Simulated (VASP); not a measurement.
Write the native input for VASP 6.6.1 that does the following.

- Task: single point
- Functional: PBE
- Potentials or basis: VASP PAW PBE potentials, release 64 (Na_pv, Zr_sv)
- Cutoff: 520 eV
- k mesh: 6 × 6 × 8
- Occupations: gaussian, width 0.1 eV
- Spin: no spin polarisation
- Dipole correction: no
- Further INCAR settings: ALGO = Fast; EDIFF = 1e-06; NBANDS = 53

The structure of NaZr3 lies in POSCAR:

```
NaZr3
1.0
    6.4618046606      0.0000000000      0.0000000000
   -3.2309023303      5.5960869903      0.0000000000
    0.0000000000      0.0000000000      5.2484821353
Na Zr
2 6
Direct
    0.3333333333      0.6666666667      0.2500000000
    0.6666666667      0.3333333333      0.7500000000
    0.8377239978      0.6754479956      0.2500000000
    0.1622760022      0.8377239978      0.7500000000
    0.3245520044      0.1622760022      0.2500000000
    0.1622760022      0.3245520044      0.7500000000
    0.8377239978      0.1622760022      0.2500000000
    0.6754479956      0.8377239978      0.7500000000
```

The input as run:

INCAR

```
PREC = Accurate ; ENCUT = 520
EDIFF = 1E-6 ; ISMEAR = 0
SIGMA = 0.1 ; LREAL = False
LASPH = True ; NELM = 80
ALGO = Fast ; ISIF = 2
LWAVE = False ; LCHARG = False
GGA = PE ; NBANDS = 53
```

KPOINTS

```
Automatic mesh
0
Gamma
  6 6 8
```

Potentials or basis: VASP PAW PBE potentials, release 64 (Na_pv, Zr_sv).

Run with:

```sh
$ cat potpaw_PBE.64/Na_pv/POTCAR potpaw_PBE.64/Zr_sv/POTCAR > POTCAR
$ mpirun -np 1 vasp_std > vasp.out
```

Results of the run:

```
Pressure               : 0.0 GPa
Largest force          : 0.006 eV/Å
Band gap on the k mesh : zero (bands 43 and 44 overlap by 0.40 eV)
```

Run time: 17 min on 1 thread of AMD EPYC 9R45 96-Core Processor (Zen 5), with other jobs on the host, peak memory 0.42 GiB.
